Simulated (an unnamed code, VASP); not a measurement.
# Mg in VASP and in the unnamed code

INCAR

```
PREC = Accurate
ENCUT = 520
EDIFF = 1E-6
ISMEAR = 0
SIGMA = 0.1
LREAL = F
LASPH = T
NELM = 100
ALGO = Fast
ISIF = 2
LWAVE = F
LCHARG = T
GGA = PS
LELF = T
LVHAR = T
NBANDS = 7
```

The input KPOINTS:

```
Automatic mesh
0
Gamma
  14 14 12
```

Contents of POSCAR:

```
Mg
1.0
    3.0294967559      0.0255920153     -0.0179662658
   -1.4925850426      2.5852276799      0.0000015667
   -0.0179340933     -0.0103524477      2.9179591885
Mg
1
Direct
    0.0000000000      0.0000000000      0.0000000000
```

Input for the unnamed code:

```yaml
crystal:
  lattice:
    - [3.0294967559, 0.0255920153, -0.0179662658]
    - [-1.4925850426, 2.5852276799, 1.5667e-06]
    - [-0.0179340933, -0.0103524477, 2.9179591885]
  atoms:
    - { symbol: Mg, position: [0.0, 0.0, 0.0] }
basis:
  ecutwfc: 420
kpoints:
  mp_grid: { grid: [14, 14, 12] }
hamiltonian:
  xc: pbesol
scf:
  occupations: { method: gaussian, width: 0.1 }
output:
  forces: true
  stress: true
  eigenvalues: true
```

Alike in both runs: task single point; functional PBEsol; k mesh 14 × 14 × 12; occupations gaussian, width 0.1 eV; no spin polarisation.

```csv
,VASP,unnamed code
version,VASP 6.6.1,unnamed code
potentials or method,"VASP PAW PBE potentials, release 64 (Mg)","scalar-relativistic, plane waves, PAW"
plane-wave cutoff (eV),520,420
valence electrons in the cell,2,10
```

|  | VASP | unnamed code | unnamed code less VASP |
| --- | --- | --- | --- |
| gap on the k mesh at the Fermi level (eV) | none | none | - |
| pressure (GPa) | 2.7 | 2.7 | 0.00 |
| traceless stress, the component that is largest in VASP (GPa) | 0.82 | 0.82 | 0.000 |

VASP's potentials were made for PBE, not for PBEsol. A gap of «none» marks a metal or a gap that the smearing closes. The functional is the same, so the differences come from potentials, cutoffs and numerics. VASP's potentials hold 2 valence electrons a cell and the unnamed code's 10, so a difference there can come from the potentials and not from the codes. The unnamed code's warnings: structure snapped to symmetry.

Run times:

- unnamed code: 11 s of wall time on 1 thread (processor not recorded), started by `dft run input.yaml --threads 1 --pin off --max-ram 1331MiB --backend cpu --events-out ev --progress --plain --runs-dir out`.

Each time is that of a single run on a shared host, so it is rough. A run may also have computed things that aren't shown. The unnamed code was a development build.
